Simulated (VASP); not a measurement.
Here is a VASP 6.6.1 calculation.

File INCAR:

```
SYSTEM = HfO2
  PREC = Accurate
  ENCUT = 600
  EDIFF = 1E-6
  ISMEAR = 0
  SIGMA = 0.1
  LREAL = .False.
  LASPH = .True.
  NELM = 120
  ALGO = Normal
  ISIF = 2
  LWAVE = .False.
  LCHARG = .False.
  GGA = PE
  NBANDS = 18
  GGA_COMPAT = .False.
```

File KPOINTS:

```
regular mesh
0
Gamma
  8 8 8
  0 0 0
```

The input POSCAR:

```
HfO2
1.0
    0.0000000000      2.5482641019      2.5482641019
    2.5482641019      0.0000000000      2.5482641019
    2.5482641019      2.5482641019      0.0000000000
Hf O
1 2
Direct
    0.0000000000      0.0000000000      0.0000000000
    0.2500000000      0.2500000000      0.2500000000
    0.7500000000      0.7500000000      0.7500000000
```

Potentials or basis: VASP PAW PBE potentials, release 64 (Hf_pv, O).

The run is started by

```console
$ cat potpaw_PBE.64/Hf_pv/POTCAR potpaw_PBE.64/O/POTCAR > POTCAR
$ mpirun -np 1 vasp_std > vasp.out
```

Predict the pressure.

-3.7 GPa.

Estimate the band gap on the k mesh.

3.76 eV.

Caveat: the cell stands under tension; spin-orbit coupling is left out, which moves the levels of the heavy elements. A k mesh can miss the band edges.

The PBE single point behind this (3 atoms in its input) took 28 s on one MPI rank of Intel Xeon 8481C. The host was shared with other jobs.
